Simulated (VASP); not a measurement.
# SiC5 (P-62m) in VASP: a series of runs

SiC5 is run at these levels: PBE; tasks: relaxation of cell and atoms, single point.

Everything below comes from runs of VASP 6.6.1. Logs are shortened: lines on timing, memory, paths and dates and some standing lists are left out, and cuts for length are marked.

### Step 1. The cell of the first run

It takes space group P-62m (No. 189, hexagonal). Conventional cell: a = 4.700 Å, b = 4.700 Å, c = 3.600 Å, α = 90.00°, β = 90.00°, γ = 120.00°. Si (site symmetry -62m) has 3 C at 1.74 Å within 2.3 Å. C (site symmetry m2m) has 2 C at 1.49 Å and 1 Si at 1.74 Å within 2.0 Å. Within 2.0 Å of C (site symmetry -6) lie 3 C at 1.49 Å.

### Step 2. Relaxation of cell and atoms, PBE

Contents of INCAR:

```
PREC = Accurate
ENCUT = 600
EDIFF = 1E-7
ISMEAR = 0
SIGMA = 0.2
LREAL = False
LASPH = True
NELM = 120
ALGO = Normal
ISIF = 3
LWAVE = False
LCHARG = False
GGA = PE
IBRION = 2
NSW = 36
EDIFFG = -0.08
GGA_COMPAT = False
NELMIN = 4
```

Contents of KPOINTS:

```
regular mesh
0
Gamma
  4 4 5
```

Contents of POSCAR:

```
SiC5
1.0
    4.7000000000      0.0000000000      0.0000000000
   -2.3500000000      4.0703194000      0.0000000000
    0.0000000000      0.0000000000      3.6000000000
Si C
1 5
Direct
    0.0000000000      0.0000000000      0.0000000000
    0.3700000000      0.0000000000      0.0000000000
    0.3333333300      0.6666666700      0.0000000000
    0.6666666700      0.3333333300      0.0000000000
    0.6300000000      0.6300000000      0.0000000000
    0.0000000000      0.3700000000      0.0000000000
```

Potentials or basis: VASP PAW PBE potentials, release 64 (Si, C).

Launch:

```
$ cat potpaw_PBE.64/Si/POTCAR potpaw_PBE.64/C/POTCAR > POTCAR
$ mpirun -np 1 vasp_std > vasp.out
```

OUTCAR:

```text
PREC = Accurate
   ENCUT = 600
   EDIFF = 1E-7
   ISMEAR = 0
   LREAL = False
   LASPH = True
   NELM = 120
   ISIF = 3
   GGA = PE
   IBRION = 2
   NSW = 36
   EDIFFG = -0.08
   NELMIN = 4

 ion  position               nearest neighbor table
   1  0.000  0.000  0.000-   2 1.74   5 1.74   6 1.74
   2  0.370  0.000  0.000-   3 1.49   4 1.49   1 1.74
   3  0.333  0.667  0.000-   2 1.49   6 1.49   5 1.49
   4  0.667  0.333  0.000-   6 1.49   2 1.49   5 1.49
   5  0.630  0.630  0.000-   3 1.49   4 1.49   1 1.74
   6  0.000  0.370  0.000-   4 1.49   3 1.49   1 1.74

  LATTYP: Found a hexagonal cell.
 ALAT       =     4.7000000000
 C/A-ratio  =     0.7659574468

  Lattice vectors:

 A1 = (   4.7000000000,   0.0000000000,   0.0000000000)
 A2 = (  -2.3500000000,   4.0703194000,   0.0000000000)
 A3 = (   0.0000000000,   0.0000000000,   3.6000000000)

Analysis of symmetry for initial positions (statically):
=====================================================================
 Subroutine PRICEL returns:
 Original cell was already a primitive cell.

 Routine SETGRP: Setting up the symmetry group for a
 hexagonal supercell.

 Subroutine GETGRP returns: Found 12 space group operations
 (whereof 12 operations were pure point group operations)
 out of a pool of 24 trial point group operations.

The static configuration has the point symmetry D_3h.

Analysis of symmetry for dynamics (positions and initial velocities):
=====================================================================
 Subroutine PRICEL returns:
 Original cell was already a primitive cell.

 Routine SETGRP: Setting up the symmetry group for a
 hexagonal supercell.

 Subroutine GETGRP returns: Found 12 space group operations
 (whereof 12 operations were pure point group operations)
 out of a pool of 24 trial point group operations.

The dynamic configuration has the point symmetry D_3h.

 Subroutine INISYM returns: Found 12 space group operations
 (whereof 12 operations are pure point group operations),
 and found     1 'primitive' translations

----------------------------------------------------------------------------------------

                                     Primitive cell

  volume of cell :      68.8698

  direct lattice vectors                    reciprocal lattice vectors
     4.700000000  0.000000000  0.000000000     0.212765957  0.122840483  0.000000000
    -2.350000000  4.070319400  0.000000000     0.000000000  0.245680965  0.000000000
[... 99 lines left out ...]
     AMIX     =   0.40;   BMIX     =  1.00
     AMIX_MAG =   1.60;   BMIX_MAG =  1.00
  volume/ion in A,a.u.               =      11.48        77.46
  Fermi-wavevector in a.u.,A,eV,Ry     =   1.152044  2.177047 18.057717  1.327205
  Thomas-Fermi vector in A             =   2.288697
   LORBIT       =      0    0 simple, 1 ext, 2 COOP (PROOUT), +10 PAW based schemes
   GGA     = PE    functional components
   LHFCALC =     F    Hartree Fock is set to
   AEXX    =    0.0000 exact exchange contribution
   IVDW    =     0    specifies the selected vdW correction
   LEPSILON=     F    determine dielectric tensor
   LRPA    =     F    only Hartree local field effects (RPA)
 conjugate gradient relaxation of ions
 non-spin polarized calculation
 Gauss-broadening in eV      SIGMA  =   0.20
  energy-cutoff  :      600.00
  volume of cell :       68.87
 maximum number of plane-waves:      2330
 NGX is ok and might be reduce to    40

--------------------------------------- Ionic step        1  -------------------------------------------

 number of electron      24.0000000 magnetization

 Free energy of the ion-electron system (eV)
  ---------------------------------------------------
  ext. energy  EPLUGINS =         0.00000000
  ---------------------------------------------------
  free energy    TOTEN  =       -48.90831966 eV

  energy without entropy =      -48.89873578  energy(sigma->0) =      -48.90352772

------------------------ aborting loop because EDIFF is reached ----------------------------------------

  FORCE on cell =-STRESS in cart. coord.  units (eV):
  Direction    XX          YY          ZZ          XY          YZ          ZX
  --------------------------------------------------------------------------------------
  -------------------------------------------------------------------------------------
  Total       -3.7441000     -3.7441000      1.3089886      0.0000000      0.0000000      0.0000000
  in kB      -87.1022102    -87.1022103     30.4521247      0.0000000      0.0000000      0.0000000
  external PRESSURE =     -47.9174319 kB  Pullay stress =       0.0000000 kB
[... 101 lines left out ...]
  FREE ENERGIE OF THE ION-ELECTRON SYSTEM (eV)
  ---------------------------------------------------
  free  energy   TOTEN  =       -49.0915822783 eV

  energy  without entropy=      -49.0815453298  energy(sigma->0) =      -49.08656380

 E-fermi :   3.9436     XC(G=0):  -9.3962

 val. band max:        3.7195641274   @ k =   0.0000   0.0000   0.2000
 cond. band min:       3.9585579299   @ k =   0.0000   0.0000   0.2000
 fundamental gap:      0.2389938025
 Fermi energy:         3.9436146933

 k-point     1 :       0.0000    0.0000    0.0000
  band No.  band energies     occupation
      1     -13.9070      2.00000
      2      -9.1573      2.00000
      3      -8.0535      2.00000
      4      -8.0535      2.00000
      5      -4.9995      2.00000
      6      -4.9995      2.00000
[... 205 lines left out ...]
      3      -9.4653      2.00000
      4      -6.0138      2.00000
      5      -5.1161      2.00000
      6      -2.6544      2.00000
[... 8 lines left out ...]
     15       9.2914      0.00000
     16       9.7829      0.00000

[... ionic steps 4 to 10 ...]

--------------------------------------- Ionic step       11  -------------------------------------------

 number of electron      24.0000000 magnetization

------------------------ aborting loop because EDIFF is reached ----------------------------------------
[... 75 lines left out ...]
--------------------------------------- Ionic step       13  -------------------------------------------

 number of electron      24.0000000 magnetization

 Free energy of the ion-electron system (eV)
  ---------------------------------------------------
  ext. energy  EPLUGINS =         0.00000000
  ---------------------------------------------------
  free energy    TOTEN  =       -49.16313818 eV

  energy without entropy =      -49.15159055  energy(sigma->0) =      -49.15736436

 E-fermi :   3.0124     XC(G=0):  -8.7207

 val. band max:        2.9446381593   @ k =   0.0000   0.0000   0.0000
 cond. band min:       3.0442117637   @ k =   0.0000   0.0000   0.2000
 fundamental gap:      0.0995736044
 Fermi energy:         3.0123884971

 k-point     1 :       0.0000    0.0000    0.0000
  band No.  band energies     occupation
      1     -14.7047      2.00000
      2      -9.9707      2.00000
      3      -8.8743      2.00000
      4      -8.8743      2.00000
      5      -5.8181      2.00000
      6      -5.8181      2.00000
[... 250 lines left out ...]
  FREE ENERGIE OF THE ION-ELECTRON SYSTEM (eV)
  ---------------------------------------------------
  free  energy   TOTEN  =       -49.1631381772 eV

  energy  without entropy=      -49.1515905512  energy(sigma->0) =      -49.15736436

 reached required accuracy - stopping structural energy minimisation
```

CONTCAR:

```text
SiC5
   1.00000000000000
     4.6520766697588574    0.0000000000000000    0.0000000000000000
    -2.3260383348794287    4.0288165785068326    0.0000000000000000
     0.0000000000000000   -0.0000000000000000    4.2017050614373339
  Si              C
     1     5
Direct
     0.0000000000000000    0.0000000000000000    0.0000000000000000
     0.3798659093621150    0.0000000000000000    1.0000000000000000
     0.3333333300000021    0.6666666699999979    0.0000000000000000
     0.6666666699999979    0.3333333300000021    0.0000000000000000
     0.6201340906380793    0.6201340906382735    0.0000000000000000
     0.9999999999998057    0.3798659093617263    0.0000000000000000

  0.00000000E+00  0.00000000E+00  0.00000000E+00
  0.00000000E+00  0.00000000E+00  0.00000000E+00
  0.00000000E+00  0.00000000E+00  0.00000000E+00
  0.00000000E+00  0.00000000E+00  0.00000000E+00
  0.00000000E+00  0.00000000E+00  0.00000000E+00
  0.00000000E+00  0.00000000E+00  0.00000000E+00
```

It took 3.5 min on 1 thread of Intel Xeon (Emerald Rapids), shared host; peak memory 0.21 GiB.

What came out:

```
Free energy                           : -49.1631 eV
Relaxed volume                        : 13.12 Å³/atom
Relaxed cell                          : a = 4.652 Å, b = 4.652 Å, c = 4.202 Å, α = 90.00°, β = 90.00°, γ = 120.00°
Space group after relaxing (to 0.1 Å) : P-62m (No. 189)
Energy gained by relaxing             : 42.5 meV/atom
Ionic steps                           : 13
Pressure after relaxing               : -0.1 GPa
Largest force after relaxing          : 0.022 eV/Å
Band gap on the k mesh                : zero (bands 12 and 13 overlap by 0.37 eV)
```

Forces on the atoms (eV/Å):
```
Si   0.000  0.000  0.000
C   -0.022  0.000  0.000
C    0.000  0.000  0.000
C    0.000  0.000  0.000
C    0.011  0.019  0.000
C    0.011 -0.019  0.000
```

Stress tensor (GPa, compression positive):
```
-0.09  0.00  0.00
 0.00 -0.09  0.00
 0.00  0.00  0.02
```

Step by step:
| step | energy change (eV) | largest force (eV/Å) | pressure (GPa) | volume (Å³) |
| --- | --- | --- | --- | --- |
| 1 | 0.0000 | 2.0197 | -4.79 | 68.87 |
| 2 | 0.1287 | 2.1840 | 14.42 | 65.47 |
| 3 | -0.1833 | 0.2405 | 2.48 | 67.37 |
| 4 | -0.1834 | 0.1949 | 2.68 | 67.33 |
| 5 | -0.1864 | 0.3322 | -1.65 | 68.84 |
| 6 | -0.1921 | 0.1033 | 0.25 | 68.16 |
| 7 | -0.2019 | 0.1042 | 0.28 | 68.80 |
| 8 | -0.2244 | 0.1038 | 0.41 | 70.71 |
| 9 | -0.2473 | 0.0940 | 0.77 | 74.53 |
| 10 | -0.2456 | 0.0606 | 1.47 | 82.12 |
| 11 | -0.2528 | 0.0799 | 1.13 | 78.02 |
| 12 | -0.2295 | 0.1688 | -3.98 | 81.38 |
| 13 | -0.2548 | 0.0216 | -0.05 | 78.75 |

Final structure:
```cif
data_structure
_symmetry_space_group_name_H-M 'P 1'
_symmetry_Int_Tables_number 1
_cell_length_a 4.6521
_cell_length_b 4.6521
_cell_length_c 4.2017
_cell_angle_alpha 90.000
_cell_angle_beta 90.000
_cell_angle_gamma 120.000
_cell_volume 78.75
loop_
_atom_site_label
_atom_site_type_symbol
_atom_site_fract_x
_atom_site_fract_y
_atom_site_fract_z
_atom_site_occupancy
Si1 Si 0.00000 0.00000 0.00000 1
C1 C 0.37987 0.00000 0.00000 1
C2 C 0.33333 0.66667 0.00000 1
C3 C 0.66667 0.33333 0.00000 1
C4 C 0.62013 0.62013 0.00000 1
C5 C 0.00000 0.37987 0.00000 1
```

Caveat: the k points lie up to 0.39 Å⁻¹ apart in the final cell; semilocal functionals underestimate gaps, and a narrow one can read as zero; a cell axis changed by over 15 % at a fixed basis, so the end point is rough.

### Step 3. Single point, PBE

This run uses another cell than the first one, of 8.62 Å³/atom.

Contents of INCAR:

```
PREC = Accurate
ENCUT = 600
EDIFF = 1E-6
ISMEAR = 0
SIGMA = 0.2
LREAL = False
LASPH = True
NELM = 120
ALGO = Normal
ISIF = 2
LWAVE = False
LCHARG = False
GGA = PE
NBANDS = 21
GGA_COMPAT = False
```

Contents of KPOINTS:

```
regular mesh
0
Gamma
  4 4 4
```

Contents of POSCAR:

```
SiC5
1.0
    3.7952486765      0.0000000000      0.0000000000
   -1.8976243383      3.2867817675      0.0000000000
    0.0000000000      0.0000000000      4.1438338067
Si C
1 5
Direct
    0.0000000000      0.0000000000      0.5000000000
    0.7793473486      0.7793473486      0.0000000000
    0.3333333333      0.6666666667      0.5000000000
    0.0000000000      0.2206526514      0.0000000000
    0.2206526514      0.0000000000      0.0000000000
    0.6666666667      0.3333333333      0.5000000000
```

Potentials or basis: VASP PAW PBE potentials, release 64 (Si, C).

Launch:

```
$ cat potpaw_PBE.64/Si/POTCAR potpaw_PBE.64/C/POTCAR > POTCAR
$ mpirun -np 1 vasp_std > vasp.out
```

Wall time 16 s (1 thread of Intel Xeon 8481C, shared host); peak memory 0.17 GiB.

It converged, with:

* Free energy: -32.9588 eV
* Pressure: 0.1 GPa
* Largest force: 0.152 eV/Å
* Band gap on the k mesh: zero (bands 12 and 13 overlap by 3.13 eV)

Forces on the atoms (eV/Å):
```
Si   0.000  0.000  0.000
C   -0.076 -0.131  0.000
C    0.000  0.000  0.000
C   -0.076  0.131  0.000
C    0.152  0.000  0.000
C    0.000  0.000  0.000
```

Stress tensor (GPa, compression positive):
```
 0.27  0.00  0.00
 0.00  0.27  0.00
 0.00  0.00 -0.17
```

Levels at points of the mesh, in eV from the Fermi level:
```tsv
k point	band 8	band 9	band 10	band 11	band 12	band 13	band 14	band 15	band 16	band 17
(0.00, 0.00, 0.00)	-4.57	-4.57	-1.39	-1.39	-0.03	0.02	0.16	0.16	1.54	1.54
(0.50, 0.00, 0.00)	-4.34	-3.56	-2.72	-0.15	0.12	0.51	1.64	2.62	3.31	3.93
(0.00, 0.00, 0.50)	-4.08	-4.08	-3.24	-3.24	-1.48	-1.48	0.39	0.89	2.70	4.71
(0.50, 0.00, 0.50)	-4.92	-1.82	-0.73	-0.70	1.66	1.86	2.35	2.83	3.14	3.43
```

Caveat: the k points lie up to 0.48 Å⁻¹ apart, too coarse for converged energies and pressures of a metal.

The gap in the log of VASP goes by the Fermi energy; the results here count the filled bands.